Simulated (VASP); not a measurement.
# Mo (Im-3m) in VASP: single point with LDA

Aim: the single point of Mo with LDA.

All numbers are computed with VASP 6.6.1; they aren't measurements. Logs are shortened: lines on timing, memory, paths and dates and some standing lists are left out, and cuts for length are marked.

## 1. The cell of the first run

Symmetry: Im-3m, No. 229, cubic system. The conventional cell has a = 3.147 Å, b = 3.147 Å, c = 3.147 Å, α = 90.00°, β = 90.00°, γ = 90.00°. Mo (site symmetry m-3m) has 14 Mo at 2.73 to 3.15 Å within 3.6 Å.

## 2. Single point, LDA

Contents of INCAR:

```
ALGO = Normal
EDIFF = 1E-6
ENCUT = 500
GGA_COMPAT = False
ISIF = 2
ISMEAR = -1
LASPH = True
LCHARG = False
LREAL = False
LWAVE = False
NBANDS = 13
NELM = 120
PREC = Accurate
SIGMA = 0.025
```

Contents of KPOINTS:

```
k-points
0
Gamma
  16 16 16
```

Contents of POSCAR:

```
Mo
1.0
   -1.5734150000      1.5734150000      1.5734150000
    1.5734150000     -1.5734150000      1.5734150000
    1.5734150000      1.5734150000     -1.5734150000
Mo
1
Direct
    0.0000000000      0.0000000000      0.0000000000
```

Potentials or basis: VASP PAW LDA potentials, release 64 (Mo_sv).

Run with:

```
$ cat potpaw_LDA.64/Mo_sv/POTCAR > POTCAR
$ mpirun -np 1 vasp_std > vasp.out
```

OUTCAR:

```text
EDIFF = 1E-6
   ENCUT = 500
   ISIF = 2
   ISMEAR = -1
   LASPH = True
   LREAL = False
   NELM = 120
   PREC = Accurate

 ion  position               nearest neighbor table
   1  0.000  0.000  0.000-

  LATTYP: Found a body centered cubic cell.
 ALAT       =     3.1468300000

  Lattice vectors:

 A1 = (  -1.5734150000,   1.5734150000,   1.5734150000)
 A2 = (   1.5734150000,  -1.5734150000,   1.5734150000)
 A3 = (   1.5734150000,   1.5734150000,  -1.5734150000)

Analysis of symmetry for initial positions (statically):
=====================================================================
 Subroutine PRICEL returns:
 Original cell was already a primitive cell.

 Routine SETGRP: Setting up the symmetry group for a
 body centered cubic supercell.

 Subroutine GETGRP returns: Found 48 space group operations
 (whereof 48 operations were pure point group operations)
 out of a pool of 48 trial point group operations.

The static configuration has the point symmetry O_h .

Analysis of symmetry for dynamics (positions and initial velocities):
=====================================================================
 Subroutine PRICEL returns:
 Original cell was already a primitive cell.

 Routine SETGRP: Setting up the symmetry group for a
 body centered cubic supercell.

 Subroutine GETGRP returns: Found 48 space group operations
 (whereof 48 operations were pure point group operations)
 out of a pool of 48 trial point group operations.

The dynamic configuration has the point symmetry O_h .

 Subroutine INISYM returns: Found 48 space group operations
 (whereof 48 operations are pure point group operations),
 and found     1 'primitive' translations

----------------------------------------------------------------------------------------

                                     Primitive cell

  volume of cell :      15.5808

  direct lattice vectors                    reciprocal lattice vectors
    -1.573415000  1.573415000  1.573415000     0.000000000  0.317780115  0.317780115
     1.573415000 -1.573415000  1.573415000     0.317780115  0.000000000  0.317780115
     1.573415000  1.573415000 -1.573415000     0.317780115  0.317780115  0.000000000

  length of vectors
     2.725234721  2.725234721  2.725234721     0.449408949  0.449408949  0.449408949

  position of ions in fractional coordinates (direct lattice)
     0.000000000  0.000000000  0.000000000
[... 81 lines left out ...]
   NFREE  =      0    steps in history (QN), initial steepest desc. (CG)
   ISIF   =      2    stress and relaxation
   ISYM   =      2    0-nonsym 1-usesym 2-fastsym
   POTIM  = 0.5000    time-step for ionic-motion
   TEBEG  =    0.0;   TEEND  =   0.0 temperature during run
   PSTRESS=    0.0 pullay stress
   NELECT =      14.0000    total number of electrons
   NUPDOWN=      -1.0000    fix difference up-down
   EMIN   =  10.00;   EMAX   =-10.00  energy-range for DOS
   EFERMI =   0.00;   METHOD = LEGACY
   ISMEAR =    -1;   SIGMA  =   0.03  broadening in eV -4-tet -1-fermi 0-gaus
   EFERMI_NEDOS =   21; number of points for ismear=-14 and -15
   IALGO  =     38    algorithm
   IMIX   =      4    mixing-type and parameters
     AMIX     =   0.40;   BMIX     =  1.00
     AMIX_MAG =   1.60;   BMIX_MAG =  1.00
  volume/ion in A,a.u.               =      15.58       105.14
  Fermi-wavevector in a.u.,A,eV,Ry     =   1.579747  2.985289 33.954710  2.495601
  Thomas-Fermi vector in A             =   2.680079
   LORBIT       =      0    0 simple, 1 ext, 2 COOP (PROOUT), +10 PAW based schemes
   GGA     = CA    functional components
   LHFCALC =     F    Hartree Fock is set to
   AEXX    =    0.0000 exact exchange contribution
   IVDW    =     0    specifies the selected vdW correction
   LEPSILON=     F    determine dielectric tensor
   LRPA    =     F    only Hartree local field effects (RPA)
 non-spin polarized calculation
  energy-cutoff  :      500.00
  volume of cell :       15.58
 maximum number of plane-waves:       420
   NGX =  9   NGY =  9   NGZ =  9

 number of electron      14.0000001 magnetization

 Free energy of the ion-electron system (eV)
  ---------------------------------------------------
  ext. energy  EPLUGINS =         0.00000000
  ---------------------------------------------------
  free energy    TOTEN  =       -12.12442829 eV

  energy without entropy =      -12.12367884  energy(sigma->0) =      -12.12405357

 E-fermi :  12.5309     XC(G=0): -13.6208

 val. band max:       12.5031416126   @ k =  -0.1875   0.1875   0.0625
 cond. band min:      12.5512738410   @ k =   0.3750   0.0000   0.0000
 fundamental gap:      0.0481322284
 Fermi energy:        12.5308859517

 k-point     1 :       0.0000    0.0000    0.0000
  band No.  band energies     occupation
      1     -48.4103      2.00000
      2     -21.8436      2.00000
      3     -21.8436      2.00000
      4     -21.8436      2.00000
      5       5.2790      2.00000
      6      11.1423      2.00000
      7      11.1423      2.00000
      8      11.1423      2.00000
      9      14.1519      0.00000
     10      14.1519      0.00000
     11      27.3491      0.00000
     12      27.3491      0.00000
     13      27.3491      0.00000
[... 354 lines left out ...]
  band No.  band energies     occupation
      1     -48.1674      2.00000
      2     -22.9716      2.00000
      3     -22.3109      2.00000
      4     -21.9684      2.00000
      5       8.3258      2.00000
      6       9.5848      2.00000
      7      10.7209      2.00000
      8      13.5945      0.00000
      9      14.9234      0.00000
     10      17.1955      0.00000
     11      25.7619      0.00000
     12      27.2842      0.00000
     13      30.1087      0.00000

 [... further k-points ...]

------------------------ aborting loop because EDIFF is reached ----------------------------------------

  FORCE on cell =-STRESS in cart. coord.  units (eV):
  Direction    XX          YY          ZZ          XY          YZ          ZX
  --------------------------------------------------------------------------------------
  -------------------------------------------------------------------------------------
  Total       -0.8098262     -0.8098262     -0.8098262     -0.0000000     -0.0000000      0.0000000
  in kB      -83.2745963    -83.2745963    -83.2745963     -0.0000000     -0.0000000      0.0000000
  external PRESSURE =     -83.2745963 kB  Pullay stress =       0.0000000 kB

 VOLUME and BASIS-vectors are now :
 -----------------------------------------------------------------------------
  energy-cutoff  :      500.00
  volume of cell :       15.58
      direct lattice vectors                 reciprocal lattice vectors
    -1.573415000  1.573415000  1.573415000     0.000000000  0.317780115  0.317780115
     1.573415000 -1.573415000  1.573415000     0.317780115  0.000000000  0.317780115
     1.573415000  1.573415000 -1.573415000     0.317780115  0.317780115  0.000000000

 POSITION                                       TOTAL-FORCE (eV/Angst)
 -----------------------------------------------------------------------------------
      0.00000      0.00000      0.00000        -0.000000      0.000000     -0.000000
 -----------------------------------------------------------------------------------
    total drift:                                0.000000     -0.000000      0.000000

  FREE ENERGIE OF THE ION-ELECTRON SYSTEM (eV)
  ---------------------------------------------------
  free  energy   TOTEN  =       -12.1244282946 eV

  energy  without entropy=      -12.1236788408  energy(sigma->0) =      -12.12405357
```

Run time: 18 s. Hardware: 1 thread of Intel Xeon 8481C, shared host; peak memory 0.14 GiB.

Results:

| Property | Result |
| --- | --- |
| Free energy | -12.1244 eV |
| Pressure | -8.3 GPa |
| Band gap on the k mesh | zero (bands 7 and 8 overlap by 5.41 eV) |

Levels at points of the mesh, in eV from the Fermi level:
```tsv
k point	band 5	band 6	band 7	band 8	band 9	band 10
(0.00, 0.00, 0.00)	-7.25	-1.39	-1.39	-1.39	1.62	1.62
(0.50, 0.00, 0.00)	-5.37	-3.44	1.66	1.68	2.28	4.80
(0.50, 0.50, 0.50)	-5.50	-5.50	4.02	4.02	4.02	9.06
```

Caveat: the cell stands under tension.

The gap in the log of VASP goes by the Fermi energy; the results here count the filled bands.